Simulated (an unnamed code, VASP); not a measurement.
# Two plane-wave programs on Ag2O

File INCAR:

```
ALGO = Normal ; EDIFF = 1E-6
ENCUT = 600 ; GGA = PE
GGA_COMPAT = F ; ISIF = 2
ISMEAR = -1 ; LASPH = T
LCHARG = F ; LREAL = F
LWAVE = F ; NBANDS = 37
NELM = 120 ; PREC = Accurate
SIGMA = 0.05
```

Contents of KPOINTS:

```
k-points
0
Gamma
  6 6 6
```

The input POSCAR:

```
Ag2O
1.0
    4.6863346164      0.0000000000      0.0000000000
    0.0000000000      4.6863346164      0.0000000000
    0.0000000000      0.0000000000      4.6863346164
Ag O
4 2
Direct
    0.7500000000      0.2500000000      0.7500000000
    0.7500000000      0.7500000000      0.2500000000
    0.2500000000      0.7500000000      0.7500000000
    0.2500000000      0.2500000000      0.2500000000
    0.5000000000      0.5000000000      0.5000000000
    0.0000000000      0.0000000000      0.0000000000
```

File input.yaml:

```yaml
crystal:
  lattice:
    - [4.6863346164, 0.0, 0.0]
    - [0.0, 4.6863346164, 0.0]
    - [0.0, 0.0, 4.6863346164]
  atoms:
    - { symbol: Ag, position: [0.75, 0.25, 0.75] }
    - { symbol: Ag, position: [0.75, 0.75, 0.25] }
    - { symbol: Ag, position: [0.25, 0.75, 0.75] }
    - { symbol: Ag, position: [0.25, 0.25, 0.25] }
    - { symbol: O, position: [0.5, 0.5, 0.5] }
    - { symbol: O, position: [0.0, 0.0, 0.0] }
hamiltonian:
  xc: pbe
  pseudopotentials: { kind: paw }
kpoints:
  mp_grid: { grid: [6, 6, 6] }
scf:
  occupations: { method: fermi_dirac, width: 0.05 }
output:
  forces: true
  stress: true
  eigenvalues: true
  write_density: true
  write_potential: true
  elf: true
  volumetric_format: npy
```

Alike in both runs: task single point; functional PBE; k mesh 6 × 6 × 6; occupations fermi-dirac, width 0.05 eV; no spin polarisation.

|  | VASP | unnamed code |
| --- | --- | --- |
| version | VASP 6.6.1 | unnamed code |
| potentials or method | VASP PAW PBE potentials, release 64 (Ag, O) | unnamed-code PAW |
| plane-wave cutoff (eV) | 600 | 420 |
| valence electrons in the cell | 56 | 88 |

The unnamed code gave:

* pressure (GPa): 6.9

Problem. What did VASP give for the same quantities?

Solution. Pressure (GPa): 6.7.

VASP's potentials hold 56 valence electrons a cell and the unnamed code's 88, so a difference there can come from the potentials and not from the codes.

How long it took:

- unnamed code: 3.5 s of wall time on 2 threads of an Arm Neoverse V1, started by `dft run input.yaml --threads 2 --pin off --max-ram 5120MiB --backend cpu --events-out ev --progress --plain --runs-dir out`.

Each time is that of a single run on a host shared with other jobs, which can slow it. A run may also have computed things that aren't shown. The unnamed code was a development build. These times show the scale of the cost.
